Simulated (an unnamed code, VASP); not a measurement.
# One calculation of CaAu4, two programs

```
Ca Au
1.0
     2.60410   -5.42936    0.00000
     2.60410    5.42936    0.00000
     0.00000    0.00000    5.59028
Ca Au
1 4
Direct
  0.00000 0.00000 0.50000
  0.50000 0.50000 0.76511
  0.50000 0.50000 0.23489
  0.28230 0.71770 0.50000
  0.71770 0.28230 0.50000
```

Alike in both runs: functional PBE; k mesh 8 × 8 × 6; occupations gaussian, width 0.1 eV; no spin polarisation.

The unnamed code relaxed the structure, and its values are those at the end. VASP's run is a single point on that final structure, the one shown.

|  | VASP | unnamed code |
| --- | --- | --- |
| version | VASP 6.6.1 | unnamed code |
| potentials or method | VASP PAW PBE potentials, release 64 (Ca_sv, Au) | scalar-relativistic, plane waves, PAW |
| plane-wave cutoff (eV) | 520 | 420 |
| valence electrons in the cell | 54 | 86 |

```csv
,VASP,unnamed code,unnamed code less VASP
gap on the k mesh at the Fermi level (eV),none,none,-
pressure (GPa),-0.1,0.0,+0.04
rms of the force components (eV/Å),0.003,0.001,-0.0024
```

A gap of «none» marks a metal or a gap that the smearing closes. With one functional, cell and mesh, what is left measures potentials, basis and numerics. VASP's potentials hold 54 valence electrons a cell and the unnamed code's 86, so a difference there can come from the potentials and not from the codes.

Neither program's run includes spin-orbit coupling.

Cost of the runs:

- unnamed code: 8.2 min of wall time on 1 thread of an Arm Neoverse V1, started by `dft run input.yaml --threads 1 --pin off --max-ram 2560MiB --backend cpu --events-out ev --progress --plain --runs-dir out`.

Each run was timed once on a shared host, so it is rough. The unnamed code's time covers its whole relaxation, of 14 steps. The unnamed code was a development build.
